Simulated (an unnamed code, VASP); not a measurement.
# One calculation of AlN, two programs

File INCAR:

```
SYSTEM = AlN
PREC     = Accurate       ! precision mode
ENCUT    = 520            ! plane-wave cutoff, eV
EDIFF    = 1E-6           ! SCF threshold, eV
ISMEAR   = 0              ! smearing method
SIGMA    = 0.05           ! smearing width, eV
LREAL    = .False.        ! projectors in reciprocal space
LASPH    = .True.         ! aspherical terms in the spheres
NELM     = 60             ! most SCF steps
ALGO     = Normal         ! electronic algorithm
ISIF     = 2              ! what is computed and relaxed
LWAVE    = .False.        ! write WAVECAR
LCHARG   = .False.        ! write CHGCAR
NBANDS   = 26             ! bands
```

File KPOINTS:

```
regular mesh
0
Gamma
  8 6 4
  0 0 0
```

Contents of POSCAR:

```
AlN
1.0
   -1.6378403119      2.8368226349      0.0000000000
    0.0000000000      0.0000000000      4.1006264518
    4.9135209358      2.8368226349      0.0000000000
Al N
4 4
Direct
    0.5932778971      0.7500000000      0.2482322701
    1.0000000000      0.7500000000      0.6666666667
    0.0000000000      0.2500000000      0.3333333333
    0.5000000000      0.2500000000      0.8333333333
    0.5000000000      0.2500000000      0.1666666667
    1.0000000000      0.2500000000      0.6666666667
    0.0000000000      0.7500000000      0.3333333333
    0.5000000000      0.7500000000      0.8333333333
```

Input for the unnamed code:

```yaml
crystal:
  lattice:
    - [-1.6378403119, 2.8368226349, 0.0]
    - [0.0, 0.0, 4.1006264518]
    - [4.9135209358, 2.8368226349, 0.0]
  atoms:
    - { symbol: Al, position: [0.5932778971, 0.75, 0.2482322701] }
    - { symbol: Al, position: [1.0, 0.75, 0.6666666667] }
    - { symbol: Al, position: [0.0, 0.25, 0.3333333333] }
    - { symbol: Al, position: [0.5, 0.25, 0.8333333333] }
    - { symbol: "N", position: [0.5, 0.25, 0.1666666667] }
    - { symbol: "N", position: [1.0, 0.25, 0.6666666667] }
    - { symbol: "N", position: [0.0, 0.75, 0.3333333333] }
    - { symbol: "N", position: [0.5, 0.75, 0.8333333333] }
basis:
  ecutwfc: 420
kpoints:
  mp_grid: { grid: [8, 6, 4] }
hamiltonian:
  xc: lda
  pseudopotentials: { kind: paw, paw: { folder: soft_1 } }
scf:
  occupations: { method: gaussian, width: 0.05 }
output:
  forces: true
  stress: true
  eigenvalues: true
```

Alike in both runs: task single point; functional LDA; k mesh 8 × 6 × 4; occupations gaussian, width 0.05 eV; no spin polarisation.

|  | VASP | unnamed code |
| --- | --- | --- |
| version | VASP 6.6.1 | unnamed code |
| potentials or method | VASP PAW LDA potentials, release 64 (Al, N), cutoff 520 eV | scalar-relativistic, plane waves, PAW |
| valence electrons in the cell | 32 | 32 |

VASP gave:

```
gap on the k mesh at the Fermi level (eV)                     : 2.75
least direct gap on the mesh (eV)                             : 2.75
pressure (GPa)                                                : 18.8
traceless stress, the component that is largest in VASP (GPa) : 38.08
rms of the force components (eV/Å)                            : 6.455
```

Estimate the unnamed code's values.

gap on the k mesh at the Fermi level (eV): 2.75; least direct gap on the mesh (eV): 2.75; pressure (GPa): 17.9; traceless stress, the component that is largest in VASP (GPa): 37.48; rms of the force components (eV/Å): 6.384.

LDA's correlation is that of Perdew and Zunger in VASP and of Perdew and Wang (1992) in the unnamed code. Atom by atom the forces differ by 0.073 eV/Å (rms over components).

How long it took:

|  | unnamed code | VASP |
| --- | --- | --- |
| wall time | 12 s | not given |
| run on | 2 threads | 1 core |
| processor | Arm Neoverse N1 | AMD EPYC 9R45 (Zen 5) |
| launch command | `dft run input.yaml --threads 2 --pin off --max-ram 4096MiB --backend cpu --events-out ev --progress --plain --runs-dir out` | `mpirun -np 1 vasp_std > vasp.out` |

Each run was timed once on a shared host, so it is rough. A time includes anything else that the run computed. The unnamed code was a development build.
